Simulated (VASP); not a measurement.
A run of VASP 6.6.1 is set up as follows.

Contents of INCAR:

```
SYSTEM = Yb
PREC = Accurate
ENCUT = 520
EDIFF = 1E-8
ISMEAR = -1
SIGMA = 0.05
LREAL = .False.
LASPH = .True.
NELM = 60
ALGO = Normal
ISIF = 2
LWAVE = .False.
LCHARG = .False.
GGA = PE
LEFG = .True.
NBANDS = 18
```

Contents of KPOINTS:

```
regular mesh
0
Gamma
  15 15 15
  0 0 0
```

The input POSCAR:

```
Yb
1.0
   -2.0523223936      2.0523223936      2.0523223936
    2.0523223936     -2.0523223936      2.0523223936
    2.0523223936      2.0523223936     -2.0523223936
Yb
1
Direct
    0.0000000000      0.0000000000      0.0000000000
```

Potentials or basis: VASP PAW PBE potentials, release 64 (Yb).

Run with:

```bash
$ cat potpaw_PBE.64/Yb/POTCAR > POTCAR
$ mpirun -np 1 vasp_std > vasp.out
```

**Question.** What does it give for the pressure?

**Answer.** -0.3 GPa.

**Question.** What does it give for the band gap on the k mesh?

**Answer.** Zero (bands 12 and 13 overlap by 0.66 eV).

Caveat: spin-orbit coupling is left out, which moves the levels of the heavy elements. Spin polarisation is off, so any magnetic state and its effect on volume and gap are missing.

The VASP run behind this took 3.7 min of wall time on one MPI rank of Intel Xeon Platinum 8488C (Sapphire Rapids). The host was shared, so the time is rough.
